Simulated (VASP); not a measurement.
Wanted: the native input for a VASP 6.6.1 run.

```
Task                   : electric field gradients
Functional             : LDA
Potentials or basis    : VASP PAW LDA potentials, release 64 (Al, Pt)
Cutoff                 : 520 eV
k mesh                 : 12 × 12 × 12
Occupations            : fermi-dirac, width 0.08 eV
Spin                   : no spin polarisation
Dipole correction      : no
Further INCAR settings : ALGO = Normal; EDIFF = 1e-08; NBANDS = 15
```

The structure of Al2Pt lies in POSCAR:

```
Al2Pt
1.0
    0.0000000000      2.8959000000      2.9550000000
    2.8959000000      0.0000000000      2.9550000000
    2.8959000000      2.8959000000      0.0000000000
Al Pt
2 1
Direct
    0.2500000000      0.2500000000      0.2500000000
    0.7500000000      0.7500000000      0.7500000000
    0.0000000000      0.0000000000      0.0000000000
```

This cell differs from its parent crystal: equal xx and yy strain of -2 %.

The input as run:

INCAR

```
PREC     = Accurate       # precision mode
ENCUT    = 520            # plane-wave cutoff, eV
EDIFF    = 1E-8           # SCF threshold, eV
ISMEAR   = -1             # smearing method
SIGMA    = 0.08           # smearing width, eV
LREAL    = False          # projectors in reciprocal space
LASPH    = True           # aspherical terms in the spheres
NELM     = 100            # most SCF steps
ALGO     = Normal         # electronic algorithm
ISIF     = 2              # what is computed and relaxed
LWAVE    = False          # write WAVECAR
LCHARG   = False          # write CHGCAR
LEFG     = True         
NBANDS   = 15             # bands
```

KPOINTS

```
Automatic mesh
0
Gamma
  12 12 12
```

Potentials or basis: VASP PAW LDA potentials, release 64 (Al, Pt).

Run with:

```sh
$ cat potpaw_LDA.64/Al/POTCAR potpaw_LDA.64/Pt/POTCAR > POTCAR
$ mpirun -np 1 vasp_std > vasp.out
```

It gave:

```
Pressure                                : 2.1 GPa
Band gap on the k mesh                  : zero (bands 8 and 9 overlap by 5.38 eV)
Largest electric field gradient by atom : Al +0.6; Pt -29.7 V/Å²
```

Caveat: the cell differs from its parent crystal (equal xx and yy strain of -2 %); without QUAD_EFG the Cq values of the log hold for a quadrupole moment of 1 mb, not for the nuclei; spin-orbit coupling is left out, which moves the levels of the heavy elements.

Wall time 68 s on 1 thread of AMD EPYC 9R45 96-Core Processor (Zen 5) (shared host), peak memory 0.22 GiB.
